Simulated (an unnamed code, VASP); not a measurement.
Two plane-wave programs on ScS6

```
CELL_PARAMETERS angstrom
0.00000 4.38914 4.38914
4.38914 0.00000 4.38914
4.38914 4.38914 0.00000
ATOMIC_POSITIONS crystal
Sc 0.00000 0.00000 0.00000
S 0.71533 0.28467 0.28467
S 0.28467 0.71533 0.71533
S 0.28467 0.71533 0.28467
S 0.71533 0.28467 0.71533
S 0.28467 0.28467 0.71533
S 0.71533 0.71533 0.28467
```

Change from the starting cell: ordered vacancies on the cation sites of rhenium trioxide (Fm-3m, No. 225).

Alike in both runs: functional PBE; k mesh 4 × 4 × 4; occupations gaussian, width 0.1 eV; no spin polarisation.

The unnamed code relaxed the structure, and its values are those at the end. VASP's run is a single point on that final structure, the one shown.

|  | VASP | unnamed code |
| --- | --- | --- |
| version | VASP 6.6.1 | unnamed code |
| potentials or method | VASP PAW PBE potentials, release 64 (Sc_sv, S) | scalar-relativistic, plane waves, PAW |
| plane-wave cutoff (eV) | 500 | 420 |
| valence electrons in the cell | 47 | 47 |

```tsv
	VASP	unnamed code	unnamed code less VASP
gap on the k mesh at the Fermi level (eV)	none	none	-
pressure (GPa)	-0.1	-0.1	0.00
rms of the force components (eV/Å)	0.008	0.003	-0.0054
```

A gap of «none» marks a metal or a gap that the smearing closes. With one functional, cell and mesh, what is left measures potentials, basis and numerics.

Cost of the runs:

|  | unnamed code | VASP |
| --- | --- | --- |
| wall time | 33 s | not given |
| run on | 1 thread | 1 core |
| processor | Arm Neoverse V1 | Intel Xeon 8259CL |
| launch command | `dft run input.yaml --threads 1 --pin off --max-ram 2048MiB --backend cpu --events-out ev --progress --plain --runs-dir out` | `mpirun -np 1 vasp_std > vasp.out` |

Each run was timed once on a host shared with other jobs, which can slow it. The unnamed code's time covers its whole relaxation, of 7 steps. The unnamed code was a development build.
